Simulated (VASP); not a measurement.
Input of a VASP 6.6.1 run:

Contents of INCAR:

```
ALGO = Normal ; EDIFF = 1E-6
ENCUT = 500 ; GGA = PE
GGA_COMPAT = F ; ISIF = 2
ISMEAR = 0 ; LASPH = T
LCHARG = F ; LREAL = F
LWAVE = F ; NBANDS = 36
NELM = 120 ; PREC = Accurate
SIGMA = 0.02
```

Contents of KPOINTS:

```
k-points
0
Gamma
  12 12 12
```

POSCAR

```
Ga3As2P
1.0
   -2.0016101076      2.0016101076      8.5041399026
    2.0016101076     -2.0016101076      8.5041399026
    2.0016101076      2.0016101076     -8.5041399026
Ga P As
3 1 2
Direct
    0.0000000000      0.0000000000      0.0000000000
    0.6707234621      0.6707234621      0.0000000000
    0.3292765379      0.3292765379      0.0000000000
    0.7500000000      0.2500000000      0.5000000000
    0.4146771744      0.9146771744      0.5000000000
    0.0853228256      0.5853228256      0.5000000000
```

Potentials or basis: VASP PAW PBE potentials, release 64 (Ga_d, P, As).

The run is started by

```console
$ cat potpaw_PBE.64/Ga_d/POTCAR potpaw_PBE.64/P/POTCAR potpaw_PBE.64/As/POTCAR > POTCAR
$ mpirun -np 1 vasp_std > vasp.out
```

Question: What does it give for the pressure?

Answer: 0.1 GPa.

Question: What does it give for the band gap on the k mesh?

Answer: 0.58 eV.

Question: Predict the largest force.

Answer: 0.014 eV/Å.

Forces on the atoms (eV/Å):
```
Ga   0.000  0.000  0.000
Ga   0.000  0.000  0.014
Ga   0.000  0.000 -0.014
P    0.000  0.000  0.000
As   0.000  0.000  0.000
As   0.000  0.000  0.000
```

Caveat: semilocal functionals underestimate gaps, and a narrow one can read as zero. A k mesh can miss the band edges.

Time and hardware: the PBE single point behind this (6 atoms in its input) took 82 min (wall time) on one MPI rank of AMD EPYC 7R13 (Zen 3). The host was shared, so the time is rough.
